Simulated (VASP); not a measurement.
# CrSi6Mo2 (Fmmm) in VASP: single point with PBE

Aim: the single point of CrSi6Mo2 with PBE.

All numbers are computed with VASP 6.6.1; they aren't measurements. Logs are shortened: lines on timing, memory, paths and dates and some standing lists are left out, and cuts for length are marked.

## 1. The cell of the first run

It takes space group Fmmm (No. 69, orthorhombic). Conventional cell: a = 4.499 Å, b = 7.776 Å, c = 13.471 Å, α = 90.00°, β = 90.00°, γ = 90.00°. Cr (site symmetry mmm) has 10 Si at 2.55 to 2.60 Å and 4 Mo at 3.17 Å within 3.4 Å. Within 3.4 Å of Si (site symmetry m) lie 9 Si at 2.55 to 3.23 Å and 1 Cr at 2.55 Å and 4 Mo at 2.59 to 2.62 Å. Si (site symmetry m2m) has 9 Si at 2.57 to 3.15 Å and 2 Mo at 2.58 Å and 3 Cr at 2.59 to 2.60 Å within 3.4 Å. Mo (site symmetry mm2) has 10 Si at 2.58 to 2.62 Å and 2 Cr at 3.17 Å and 2 Mo at 3.19 Å within 3.4 Å.

## 2. Single point, PBE

POSCAR

```
CrSi6Mo2
1.0
    0.0000000000      3.8882435706      6.7357085959
    2.2496402793      0.0000000000      6.7357085959
    2.2496402793      3.8882435706      0.0000000000
Cr Si Mo
1 6 2
Direct
    0.5000000000      0.5000000000      0.5000000000
    0.1721317534      0.4999030778      0.5000969222
    0.5000969222      0.8278682466      0.1721317534
    0.8348510156      0.1651489844      0.8348510156
    0.4999030778      0.1721317534      0.8278682466
    0.8278682466      0.5000969222      0.4999030778
    0.1651489844      0.8348510156      0.1651489844
    0.8339900795      0.8339900795      0.1660099205
    0.1660099205      0.1660099205      0.8339900795
```

INCAR.step1

```
PREC = Accurate
ENCUT = 520
EDIFF = 1E-7
ISMEAR = 0
SIGMA = 0.1
LREAL = F
LASPH = T
NELM = 60
ALGO = Fast
ISIF = 2
LWAVE = F
LCHARG = T
LMAXMIX = 4
GGA = PE
NBANDS = 42
```

KPOINTS.step1

```
regular mesh
0
Gamma
  10 10 10
```

INCAR.step2

```
PREC = Accurate
ENCUT = 520
EDIFF = 1E-7
ISMEAR = -5
SIGMA = 0.1
LREAL = F
LASPH = T
NELM = 60
ALGO = Fast
ISIF = 2
LWAVE = F
LCHARG = F
LMAXMIX = 4
GGA = PE
LORBIT = 11
NEDOS = 2001
ICHARG = 11
```

KPOINTS.step2

```
regular mesh
0
Gamma
  15 15 15
```

Potentials or basis: VASP PAW PBE potentials, release 64 (Cr_pv, Si, Mo_sv).

The run is started by

```console
cat potpaw_PBE.64/Cr_pv/POTCAR potpaw_PBE.64/Si/POTCAR potpaw_PBE.64/Mo_sv/POTCAR > POTCAR
cp INCAR.step1 INCAR
cp KPOINTS.step1 KPOINTS
mpirun -np 1 vasp_std > vasp.out
cp INCAR.step2 INCAR
cp KPOINTS.step2 KPOINTS
mpirun -np 1 vasp_std > vasp.out
```

OUTCAR:

```text
PREC = Accurate
   ENCUT = 520
   EDIFF = 1E-7
   ISMEAR = -5
   LREAL = F
   LASPH = T
   NELM = 60
   ISIF = 2
   GGA = PE
   LORBIT = 11
   ICHARG = 11

 ion  position               nearest neighbor table
   1  0.500  0.500  0.500-   2 2.55   3 2.55   5 2.55   6 2.55   7 2.59   7 2.59   4 2.59   4 2.59
                             4 2.60   7 2.60   9 3.17   8 3.17   9 3.17   8 3.17
   2  0.172  0.500  0.500-   5 2.55   1 2.55   7 2.58   8 2.59   8 2.59   8 2.61   5 2.62   5 2.62
                             9 2.62   6 2.68
   3  0.500  0.828  0.172-   6 2.55   1 2.55   7 2.58   9 2.59   9 2.59   9 2.61   6 2.62   6 2.62
                             8 2.62   5 2.68
   4  0.835  0.165  0.835-   7 2.57   6 2.58   5 2.58   8 2.58   9 2.58   1 2.59   1 2.59   1 2.60
                             7 2.61   7 2.61
   5  0.500  0.172  0.828-   2 2.55   1 2.55   4 2.58   8 2.59   8 2.59   8 2.61   2 2.62   2 2.62
                             9 2.62   3 2.68
   6  0.828  0.500  0.500-   3 2.55   1 2.55   4 2.58   9 2.59   9 2.59   9 2.61   3 2.62   3 2.62
                             8 2.62   2 2.68
   7  0.165  0.835  0.165-   4 2.57   3 2.58   2 2.58   8 2.58   9 2.58   1 2.59   1 2.59   1 2.60
                             4 2.61   4 2.61
   8  0.834  0.834  0.166-   4 2.58   7 2.58   5 2.59   5 2.59   2 2.59   2 2.59   5 2.61   2 2.61
                             6 2.62   3 2.62   1 3.17   1 3.17   9 3.19   9 3.19
   9  0.166  0.166  0.834-   4 2.58   7 2.58   6 2.59   6 2.59   3 2.59   3 2.59   6 2.61   3 2.61
                             2 2.62   5 2.62   1 3.17   1 3.17   8 3.19   8 3.19

  LATTYP: Found a face centered orthorhombic cell.
 ALAT       =     4.4992805586
 B/A-ratio  =     1.7283845806
 C/A-ratio  =     2.9941269535

  Lattice vectors:

 A1 = (   0.0000000000,   3.8882435706,   6.7357085959)
 A2 = (   2.2496402793,   0.0000000000,   6.7357085959)
 A3 = (   2.2496402793,   3.8882435706,   0.0000000000)

Analysis of symmetry for initial positions (statically):
=====================================================================
 Subroutine PRICEL returns:
 Original cell was already a primitive cell.

 Routine SETGRP: Setting up the symmetry group for a
 face centered orthorhombic supercell.

 Subroutine GETGRP returns: Found  8 space group operations
 (whereof  8 operations were pure point group operations)
 out of a pool of  8 trial point group operations.

The static configuration has the point symmetry D_2h.

Analysis of symmetry for dynamics (positions and initial velocities):
=====================================================================
 Subroutine PRICEL returns:
 Original cell was already a primitive cell.

 Routine SETGRP: Setting up the symmetry group for a
 face centered orthorhombic supercell.

[... 141 lines left out ...]
  volume/ion in A,a.u.               =      13.09        88.36
  Fermi-wavevector in a.u.,A,eV,Ry     =   1.335698  2.524103 24.273999  1.784089
  Thomas-Fermi vector in A             =   2.464382
   LORBIT       =     11    0 simple, 1 ext, 2 COOP (PROOUT), +10 PAW based schemes
   GGA     = PE    functional components
   LHFCALC =     F    Hartree Fock is set to
   AEXX    =    0.0000 exact exchange contribution
   IVDW    =     0    specifies the selected vdW correction
   LEPSILON=     F    determine dielectric tensor
   LRPA    =     F    only Hartree local field effects (RPA)
 non-spin polarized calculation
 RMM-DIIS sequential band-by-band and
 Fermi weights with tetrahedron method with Bloechl corrections
  energy-cutoff  :      520.00
  volume of cell :      117.84
 maximum number of plane-waves:      3201
 NGX is ok and might be reduce to    60

 number of electron      64.0000004 magnetization

 Free energy of the ion-electron system (eV)
  ---------------------------------------------------
  ext. energy  EPLUGINS =         0.00000000
  ---------------------------------------------------
  free energy    TOTEN  =       -67.79944344 eV

  energy without entropy =      -67.79944344  energy(sigma->0) =      -67.79944344

 E-fermi :  11.9174     XC(G=0): -12.3732

 val. band max:       11.9151020178   @ k =   0.4667   0.0667   0.3333
 cond. band min:      11.8983095803   @ k =   0.0000   0.4667   0.4667
 fundamental gap:     -0.0167924376
 Fermi energy:        11.9173816897

 k-point     1 :       0.0000    0.0000    0.0000
  band No.  band energies     occupation
      1     -48.7335      2.00000
      2     -48.7145      2.00000
      3     -31.0209      2.00000
      4     -31.0168      2.00000
      5     -30.9279      2.00000
      6     -22.9989      2.00000
[... 973 lines left out ...]
     37      14.2844      0.00000
     38      14.9008      0.00000

 [... further k-points ...]
[... 5 lines left out ...]
  --------------------------------------------------------------------------------------
  -------------------------------------------------------------------------------------
  Total        0.0308848      0.1594799      0.1017379      0.0000000      0.0000000      0.0000000
  in kB        0.4199291      2.1683859      1.3832909      0.0000000      0.0000000      0.0000000
  external PRESSURE =       1.3238686 kB  Pullay stress =       0.0000000 kB

 VOLUME and BASIS-vectors are now :
 -----------------------------------------------------------------------------
  energy-cutoff  :      520.00
  volume of cell :      117.84
      direct lattice vectors                 reciprocal lattice vectors
     0.000000000  3.888243571  6.735708596    -0.222257756  0.128592767  0.074231240
     2.249640279  0.000000000  6.735708596     0.222257756 -0.128592767  0.074231240
     2.249640279  3.888243571  0.000000000     0.222257756  0.128592767 -0.074231240

 POSITION                                       TOTAL-FORCE (eV/Angst)
 -----------------------------------------------------------------------------------
      2.24964      3.88824      6.73571         0.000000      0.000000     -0.000000
      2.24964      2.61379      4.52663         0.000000      0.002295      0.006655
      2.24964      2.61379      8.94479         0.000000      0.002295     -0.006655
      2.24964      6.49221      6.73571         0.000000      0.000708     -0.000000
      2.24964      5.16270      4.52663         0.000000     -0.002295      0.006655
      2.24964      5.16270      8.94479         0.000000     -0.002295     -0.006655
      2.24964      1.28428      6.73571         0.000000     -0.000708     -0.000000
      2.24964      3.88824     11.23503         0.000000      0.000000      0.005271
      2.24964      3.88824      2.23639         0.000000      0.000000     -0.005271
 -----------------------------------------------------------------------------------
    total drift:                               -0.000000     -0.000000      0.000000

  FREE ENERGIE OF THE ION-ELECTRON SYSTEM (eV)
  ---------------------------------------------------
  free  energy   TOTEN  =       -67.7994434420 eV

  energy  without entropy=      -67.7994434420  energy(sigma->0) =      -67.79944344

 total charge

# of ion       s       p       d       tot
------------------------------------------
    1        0.285   6.312   4.349  10.946
    2        0.743   0.878   0.000   1.621
    3        0.743   0.878   0.000   1.621
    4        0.742   0.866   0.000   1.608
    5        0.743   0.878   0.000   1.621
    6        0.743   0.878   0.000   1.621
    7        0.742   0.866   0.000   1.608
    8        2.291   6.212   4.208  12.711
    9        2.291   6.212   4.208  12.711
--------------------------------------------------
tot          9.324  23.978  12.766  46.068
```

OSZICAR.step1:

```text
N       E                     dE             d eps       ncg     rms          rms(c)
DAV:   1     0.578318305338E+03    0.57832E+03   -0.33793E+04 15148   0.150E+03
DAV:   2    -0.330270824766E+02   -0.61135E+03   -0.58624E+03 15010   0.414E+02
DAV:   3    -0.717030867944E+02   -0.38676E+02   -0.36959E+02 18922   0.940E+01
DAV:   4    -0.726825343905E+02   -0.97945E+00   -0.96921E+00 17728   0.140E+01
[... 12 lines left out ...]
RMM:  17    -0.678009720425E+02   -0.25485E-05   -0.61512E-05 20562   0.268E-02    0.334E-02
RMM:  18    -0.678009748039E+02   -0.27614E-05   -0.17467E-05 21631   0.132E-02    0.425E-02
RMM:  19    -0.678009720656E+02    0.27383E-05   -0.60753E-06 17445   0.107E-02    0.127E-02
RMM:  20    -0.678009721936E+02   -0.12809E-06   -0.27782E-06 18109   0.552E-03    0.121E-02
RMM:  21    -0.678009722601E+02   -0.66454E-07   -0.64820E-07 15818   0.240E-03
   1 F= -.67800972E+02 E0= -.67798604E+02  d E =-.473644E-02
```

Run time: 1.9 h. Hardware: 1 thread of Oxide Virtual Turin-like, shared host; peak memory 1.8 GiB.

What came out:

| Item | Value |
| --- | --- |
| Valence electrons inside the program's atomic spheres | Cr 10.95; Si 1.62, 1.61 (each value once); Mo 12.71 |

Caveat: the run has no spin polarisation. Spin polarisation is off, so any magnetic state and its effect on volume and gap are missing.
